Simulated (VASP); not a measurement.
# Fe (Im-3m) in VASP: further runs

Runs on Fe. Level: PBE. Tasks: single point.

Everything below comes from runs of VASP 6.6.1. Logs are shortened: lines on timing, memory, paths and dates and some standing lists are left out, and cuts for length are marked.

### 1 The cell of the first run

It takes space group Im-3m (No. 229, cubic). Conventional cell: a = 2.910 Å, b = 2.910 Å, c = 2.910 Å, α = 90.00°, β = 90.00°, γ = 90.00°. Within 3.3 Å of Fe (site symmetry m-3m) lie 14 Fe at 2.52 to 2.91 Å.

### 2 Single point, PBE, collinear spin, ferromagnetic start

INCAR

```
SYSTEM = Fe
  ALGO = Normal
  EDIFF = 1E-6
  ENCUT = 600
  GGA = PE
  GGA_COMPAT = .FALSE.
  ISIF = 2
  ISMEAR = 0
  ISPIN = 2
  LASPH = .TRUE.
  LCHARG = .FALSE.
  LMAXMIX = 4
  LORBIT = 11
  LREAL = .FALSE.
  LWAVE = .FALSE.
  MAGMOM = 3.18
  NBANDS = 14
  NELM = 200
  NUPDOWN = 3.18
  PREC = Accurate
  SIGMA = 0.1
```

KPOINTS

```
k-points
0
G
  13 13 13
  0 0 0
```

POSCAR

```
Fe
1.0
   -1.4550000000      1.4550000000      1.4550000000
    1.4550000000     -1.4550000000      1.4550000000
    1.4550000000      1.4550000000     -1.4550000000
Fe
1
Direct
    0.0000000000      0.0000000000      0.0000000000
```

Potentials or basis: VASP PAW PBE potentials, release 64 (Fe).

The run is started by

```
> cat potpaw_PBE.64/Fe/POTCAR > POTCAR
> mpirun -np 1 vasp_std > vasp.out
```

OUTCAR:

```text
SYSTEM = Fe
   EDIFF = 1E-6
   ENCUT = 600
   GGA = PE
   ISIF = 2
   ISMEAR = 0
   ISPIN = 2
   LASPH = .TRUE.
   LORBIT = 11
   LREAL = .FALSE.
   NELM = 200
   NUPDOWN = 3.18
   PREC = Accurate

 ion  position               nearest neighbor table
   1  0.000  0.000  0.000-

  LATTYP: Found a body centered cubic cell.
 ALAT       =     2.9100000000

  Lattice vectors:

 A1 = (  -1.4550000000,   1.4550000000,   1.4550000000)
 A2 = (   1.4550000000,  -1.4550000000,   1.4550000000)
 A3 = (   1.4550000000,   1.4550000000,  -1.4550000000)

Analysis of symmetry for initial positions (statically):
=====================================================================
 Subroutine PRICEL returns:
 Original cell was already a primitive cell.

 Routine SETGRP: Setting up the symmetry group for a
 body centered cubic supercell.

 Subroutine GETGRP returns: Found 48 space group operations
 (whereof 48 operations were pure point group operations)
 out of a pool of 48 trial point group operations.

The static configuration has the point symmetry O_h .

Analysis of symmetry for dynamics (positions and initial velocities):
=====================================================================
 Subroutine PRICEL returns:
 Original cell was already a primitive cell.

 Routine SETGRP: Setting up the symmetry group for a
 body centered cubic supercell.

 Subroutine GETGRP returns: Found 48 space group operations
 (whereof 48 operations were pure point group operations)
 out of a pool of 48 trial point group operations.

The dynamic configuration has the point symmetry O_h .

Analysis of structural, dynamic, and magnetic symmetry:
=====================================================================
 Subroutine PRICEL returns:
 Original cell was already a primitive cell.

 Routine SETGRP: Setting up the symmetry group for a
 body centered cubic supercell.

 Subroutine GETGRP returns: Found 48 space group operations
 (whereof 48 operations were pure point group operations)
 out of a pool of 48 trial point group operations.

The overall configuration has the point symmetry O_h .

 Subroutine INISYM returns: Found 48 space group operations
 (whereof 48 operations are pure point group operations),
 and found     1 'primitive' translations

----------------------------------------------------------------------------------------

                                     Primitive cell

  volume of cell :      12.3211

  direct lattice vectors                    reciprocal lattice vectors
    -1.455000000  1.455000000  1.455000000     0.000000000  0.343642612  0.343642612
     1.455000000 -1.455000000  1.455000000     0.343642612  0.000000000  0.343642612
     1.455000000  1.455000000 -1.455000000     0.343642612  0.343642612  0.000000000

  length of vectors
     2.520133925  2.520133925  2.520133925     0.485984042  0.485984042  0.485984042

  position of ions in fractional coordinates (direct lattice)
     0.000000000  0.000000000  0.000000000

  ion indices of the primitive-cell ions
   primitive index   ion index
                 1           1

----------------------------------------------------------------------------------------

 KPOINTS: k-points

Automatic generation of k-mesh.
 Grid dimensions read from file:
 generate k-points for:   13   13   13

 Generating k-lattice:

  Cartesian coordinates                     Fractional coordinates (reciprocal lattice)
     0.000000000  0.026434047  0.026434047     0.076923077  0.000000000  0.000000000
     0.026434047  0.000000000  0.026434047     0.000000000  0.076923077  0.000000000
     0.026434047  0.026434047  0.000000000     0.000000000  0.000000000  0.076923077

  Length of vectors
     0.037383388  0.037383388  0.037383388

  Shift w.r.t. Gamma in fractional coordinates (k-lattice)
     0.000000000  0.000000000  0.000000000

 Subroutine IBZKPT returns following result:
 ===========================================

 Found     84 irreducible k-points:

 Following reciprocal coordinates:
            Coordinates               Weight
  0.000000  0.000000  0.000000      1.000000
  0.076923  0.000000  0.000000     12.000000
  0.153846  0.000000  0.000000     12.000000
  0.230769  0.000000  0.000000     12.000000
  0.307692  0.000000  0.000000     12.000000
  0.384615  0.000000  0.000000     12.000000
[... 16 lines left out ...]
  0.153846  0.076923  0.076923     24.000000
  0.230769  0.076923  0.076923     24.000000
 [... further k-points ...]
   k-points           NKPTS =     84   k-points in BZ     NKDIM =     84   number of bands    NBANDS=     14
   number of dos      NEDOS =    301   number of ions     NIONS =      1
   total plane-waves  NPLWV =   8000
   dimension x,y,z NGX =    20 NGY =   20 NGZ =   20
   dimension x,y,z NGXF=    40 NGYF=   40 NGZF=   40
   ions per type =               1
   NGX,Y,Z   is equivalent  to a cutoff of  13.19, 13.19, 13.19 a.u.
   NGXF,Y,Z  is equivalent  to a cutoff of  26.39, 26.39, 26.39 a.u.
 SYSTEM =  Fe
   PREC   = accura    normal or accurate (medium, high low for compatibility)
   ISTART =      0    job   : 0-new  1-cont  2-samecut
   ICHARG =      2    charge: 1-file 2-atom 10-const
   ISPIN  =      2    spin polarized calculation?
   LNONCOLLINEAR =      F non collinear calculations
   LSORBIT =      F    spin-orbit coupling
   LASPH  =      T    aspherical Exc in radial PAW
   ENCUT  =  600.0 eV  44.10 Ry    6.64 a.u.   5.03  5.03  5.03*2*pi/ulx,y,z
   NELM   =    200;   NELMIN=  2; NELMDL= -5     # of ELM steps
   EDIFF  = 0.1E-05   stopping-criterion for ELM
   LREAL  =      F    real-space projection
[... 7 lines left out ...]
   TEBEG  =    0.0;   TEEND  =   0.0 temperature during run
   PSTRESS=    0.0 pullay stress
   NELECT =       8.0000    total number of electrons
   NUPDOWN=       3.1800    fix difference up-down
   EMIN   =  10.00;   EMAX   =-10.00  energy-range for DOS
   EFERMI =   0.00;   METHOD = LEGACY
   ISMEAR =     0;   SIGMA  =   0.10  broadening in eV -4-tet -1-fermi 0-gaus
   EFERMI_NEDOS =   21; number of points for ismear=-14 and -15
   IALGO  =     38    algorithm
   IMIX   =      4    mixing-type and parameters
     AMIX     =   0.40;   BMIX     =  1.00
     AMIX_MAG =   1.60;   BMIX_MAG =  1.00
  volume/ion in A,a.u.               =      12.32        83.15
  Fermi-wavevector in a.u.,A,eV,Ry     =   1.417605  2.678885 27.342313  2.009603
  Thomas-Fermi vector in A             =   2.538817
   LORBIT       =     11    0 simple, 1 ext, 2 COOP (PROOUT), +10 PAW based schemes
   GGA     = PE    functional components
   LHFCALC =     F    Hartree Fock is set to
   AEXX    =    0.0000 exact exchange contribution
   IVDW    =     0    specifies the selected vdW correction
   LEPSILON=     F    determine dielectric tensor
   LRPA    =     F    only Hartree local field effects (RPA)
 spin polarized calculation
 Gauss-broadening in eV      SIGMA  =   0.10
  energy-cutoff  :      600.00
  volume of cell :       12.32
 maximum number of plane-waves:       422
   NGX =  9   NGY =  9   NGZ =  9

 number of electron       7.9999995 magnetization       3.1799997

 Free energy of the ion-electron system (eV)
  ---------------------------------------------------
  ext. energy  EPLUGINS =         0.00000000
  ---------------------------------------------------
  free energy    TOTEN  =        -7.84689109 eV

  energy without entropy =       -7.83813531  energy(sigma->0) =       -7.84251320

 E-fermi :   4.8740     XC(G=0): -12.6541

 val. band max:        6.8162622818   @ k =   0.3846   0.0769   0.0769
 cond. band min:       4.8833018012   @ k =  -0.2308   0.3846   0.0769
 fundamental gap:     -1.9329604806
 Fermi energy:         7.1598897724

 spin component 1

 k-point     1 :       0.0000    0.0000    0.0000
  band No.  band energies     occupation
      1      -3.1525      1.00000
      2       2.4681      1.00000
      3       2.4681      1.00000
      4       2.4681      1.00000
      5       3.7057      1.00000
      6       3.7057      1.00000
      7      29.0345      0.00000
      8      29.0345      0.00000
      9      29.0345      0.00000
     10      33.6755      0.00000
     11      33.6755      0.00000
     12      35.3957      0.00000
     13      35.4736      0.00000
     14      35.4736      0.00000
[... 375 lines left out ...]
 k-point    24 :       0.2308    0.0769    0.0769
  band No.  band energies     occupation
      1       0.0722      1.00000
      2       1.7601      1.00000
      3       2.1660      1.00000
      4       3.6239      1.00000
      5       3.7882      1.00000
      6       4.6547      1.00000
      7      17.3939      0.00000
      8      21.4654      0.00000
      9      22.9201      0.00000
     10      30.5060      0.00000
     11      34.0289      0.00000
     12      36.3701      0.00000
     13      38.1540      0.00000
     14      41.3139      0.00000

 [... further k-points ...]

 spin component 2

 k-point     1 :       0.0000    0.0000    0.0000
  band No.  band energies     occupation
      1      -2.5431      1.00000
      2       5.3538      0.00000
      3       5.3538      0.00000
      4       5.3538      0.00000
      5       7.0155      0.00000
      6       7.0155      0.00000
      7      29.1825      0.00000
      8      29.1825      0.00000
      9      29.1825      0.00000
     10      34.1658      0.00000
     11      34.1658      0.00000
     12      36.7410      0.00000
     13      36.7412      0.00000
     14      37.0671      0.00000
[... 375 lines left out ...]
 k-point    24 :       0.2308    0.0769    0.0769
  band No.  band energies     occupation
      1       1.0166      1.00000
      2       4.4183      1.00000
      3       4.5648      0.99999
      4       6.8792      0.00000
      5       7.1354      0.00000
      6       7.5897      0.00000
      7      18.6791      0.00000
      8      22.3096      0.00000
      9      24.1692      0.00000
     10      31.0012      0.00000
     11      35.1006      0.00000
     12      37.0503      0.00000
     13      38.9221      0.00000
     14      42.3155      0.00000

 [... further k-points ...]

------------------------ aborting loop because EDIFF is reached ----------------------------------------

  FORCE on cell =-STRESS in cart. coord.  units (eV):
  Direction    XX          YY          ZZ          XY          YZ          ZX
  --------------------------------------------------------------------------------------
  -------------------------------------------------------------------------------------
  Total        0.7181225      0.7181225      0.7181225      0.0000000      0.0000000      0.0000000
  in kB       93.3813557     93.3813557     93.3813557      0.0000000      0.0000000      0.0000000
  external PRESSURE =      93.3813557 kB  Pullay stress =       0.0000000 kB

 VOLUME and BASIS-vectors are now :
 -----------------------------------------------------------------------------
  energy-cutoff  :      600.00
  volume of cell :       12.32
      direct lattice vectors                 reciprocal lattice vectors
    -1.455000000  1.455000000  1.455000000     0.000000000  0.343642612  0.343642612
     1.455000000 -1.455000000  1.455000000     0.343642612  0.000000000  0.343642612
     1.455000000  1.455000000 -1.455000000     0.343642612  0.343642612  0.000000000

 POSITION                                       TOTAL-FORCE (eV/Angst)
 -----------------------------------------------------------------------------------
      0.00000      0.00000      0.00000        -0.000000     -0.000000      0.000000
 -----------------------------------------------------------------------------------
    total drift:                                0.000000     -0.000000      0.000000

  FREE ENERGIE OF THE ION-ELECTRON SYSTEM (eV)
  ---------------------------------------------------
  free  energy   TOTEN  =        -7.8468910856 eV

  energy  without entropy=       -7.8381353122  energy(sigma->0) =       -7.84251320

 total charge

# of ion       s       p       d       tot
------------------------------------------
    1        0.480   0.514   6.105   7.099

 magnetization (x)

# of ion       s       p       d       tot
------------------------------------------
    1        0.014   0.042   3.057   3.113
```

It took 27 s on 1 thread of Intel Xeon 8481C, shared host; peak memory 0.15 GiB.

Results:

```yaml
Free_energy: -7.8469 eV
Pressure: 9.3 GPa
Net_moment: 3.18 μB per cell
Site_moments: Fe +3.11 μB
Valence_electrons_inside_the_program's_atomic_spheres: Fe 7.10
```

Caveat: the cell stands under pressure; the total moment is fixed, so each spin has its own Fermi level and the state may be an excited one.

### 3 Single point, PBE, collinear spin, ferromagnetic start

INCAR

```
ALGO     = Normal         # electronic algorithm
EDIFF    = 1E-6           # SCF threshold, eV
ENCUT    = 600            # plane-wave cutoff, eV
GGA      = PE             # functional
GGA_COMPAT= F            
ISIF     = 2              # what is computed and relaxed
ISMEAR   = 0              # smearing method
ISPIN    = 2              # spin polarisation
LASPH    = T              # aspherical terms in the spheres
LCHARG   = F              # write CHGCAR
LMAXMIX  = 4              # l up to which the mixer works
LORBIT   = 11             # projections on sites
LREAL    = F              # projectors in reciprocal space
LWAVE    = F              # write WAVECAR
MAGMOM   = 1.06           # initial moments
NBANDS   = 14             # bands
NELM     = 200            # most SCF steps
NUPDOWN  = 1.06           # fixed moment
PREC     = Accurate       # precision mode
SIGMA    = 0.1            # smearing width, eV
```

KPOINTS

```
k-points
0
Gamma
  13 13 13
```

POSCAR is that of step 2.

Potentials or basis: VASP PAW PBE potentials, release 64 (Fe).

The run is started by

```
> cat potpaw_PBE.64/Fe/POTCAR > POTCAR
> mpirun -np 1 vasp_std > vasp.out
```

Wall time 30 s (1 thread of Intel Xeon 8481C, shared host); peak memory 0.15 GiB.

It converged, with:

```
Free energy                                           : -7.8360 eV
Pressure                                              : -25.4 GPa
Net moment                                            : 1.06 μB per cell
Site moments                                          : Fe +1.09 μB
Valence electrons inside the program's atomic spheres : Fe 7.11
```

Caveat: the cell stands under tension; the total moment is fixed, so each spin has its own Fermi level and the state may be an excited one.

(Part 1 of 2 ends here.)
